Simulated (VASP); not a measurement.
Wanted: the native input for a VASP 6.6.1 run.

```yaml
Task: single point
Functional: LDA
Potentials_or_basis: VASP PAW LDA potentials, release 64 (Te, Nb_sv)
Cutoff: 500 eV
k_mesh: 10 × 10 × 9
Occupations: fermi-dirac, width 0.05 eV
Spin: no spin polarisation
Dipole_correction: no
Further_INCAR_settings: ALGO = Normal; EDIFF = 1e-06; NBANDS = 16
```

The structure of NbTe lies in POSCAR:

```
NbTe
1.0
    3.7029743866      0.0000000000      0.0000000000
   -1.8514871933      3.2068698884      0.0000000000
    0.0000000000      0.0000000000      3.6942110000
Te Nb
1 1
Direct
    0.6666666667      0.3333333333      0.0270693796
    0.0000000000      0.0000000000      0.5000000000
```

These files were run (other wordings do the same):

INCAR

```
PREC     = Accurate       # precision mode
ENCUT    = 500            # plane-wave cutoff, eV
EDIFF    = 1E-6           # SCF threshold, eV
ISMEAR   = -1             # smearing method
SIGMA    = 0.05           # smearing width, eV
LREAL    = F              # projectors in reciprocal space
LASPH    = T              # aspherical terms in the spheres
NELM     = 120            # most SCF steps
ALGO     = Normal         # electronic algorithm
ISIF     = 2              # what is computed and relaxed
LWAVE    = F              # write WAVECAR
LCHARG   = F              # write CHGCAR
NBANDS   = 16             # bands
GGA_COMPAT= F
```

KPOINTS

```
Automatic mesh
0
Gamma
  10 10 9
```

Potentials or basis: VASP PAW LDA potentials, release 64 (Te, Nb_sv).

The run is started by

```console
$ cat potpaw_LDA.64/Te/POTCAR potpaw_LDA.64/Nb_sv/POTCAR > POTCAR
$ mpirun -np 1 vasp_std > vasp.out
```

It gave:

```json
{"Pressure": "-6.8 GPa", "Largest force": "0.881 eV/Å", "Band gap on the k mesh": "zero (an odd number of electrons rules out a gap without spin polarisation)"}
```

Caveat: the cell stands under tension; spin-orbit coupling is left out, which moves the levels of the heavy elements; an odd number of electrons without spin polarisation forces a metal; a magnetic or distorted state may lie lower.

Run time: 74 s on 1 thread of Intel(R) Xeon(R) Platinum 8259CL CPU @ 2.50GHz (Skylake/Cascade Lake), on a shared host, peak memory 0.19 GiB.
